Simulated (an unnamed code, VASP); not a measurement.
# ZrOs in VASP and in the unnamed code

```
Zr Os
1.0
     3.26300    0.00000    0.00000
     0.00000    3.26300    0.00000
     0.00000    0.00000    3.23037
Zr Os
1 1
Direct
  0.50000 0.50000 0.50000
  0.00000 0.00000 0.00000
```

Change from the starting cell: zz strain of -1 %.

Alike in both runs: task single point; functional LDA; k mesh 13 × 13 × 13; occupations fermi-dirac, width 0.03 eV; no spin polarisation.

|  | VASP | unnamed code |
| --- | --- | --- |
| version | VASP 6.6.1 | unnamed code |
| potentials or method | VASP PAW LDA potentials, release 64 (Zr_sv, Os), cutoff 520 eV | all-electron LAPW, scalar-relativistic |

VASP gave:

```
pressure (GPa)                                                : -5.1
traceless stress, the component that is largest in VASP (GPa) : 1.30
```

Task: Which values does the unnamed code return?

Result: Pressure (GPa): -5.4; traceless stress, the component that is largest in VASP (GPa): 1.33.

LDA's correlation is that of Perdew and Zunger in VASP and of Perdew and Wang (1992) in the unnamed code. The unnamed code ran all-electron here, and VASP with PAW potentials.

Neither program's run includes spin-orbit coupling.

How long it took:

- unnamed code: 109 s of wall time on 1 thread of an Arm Neoverse V1, started by `dft run input.yaml --threads 1 --pin off --max-ram 3072MiB --backend cpu --events-out ev --progress --plain --runs-dir out`.

Each time is that of a single run on a shared host, so it is rough. A run may also have computed things that aren't shown. The unnamed code was a development build. These times show the scale of the cost.
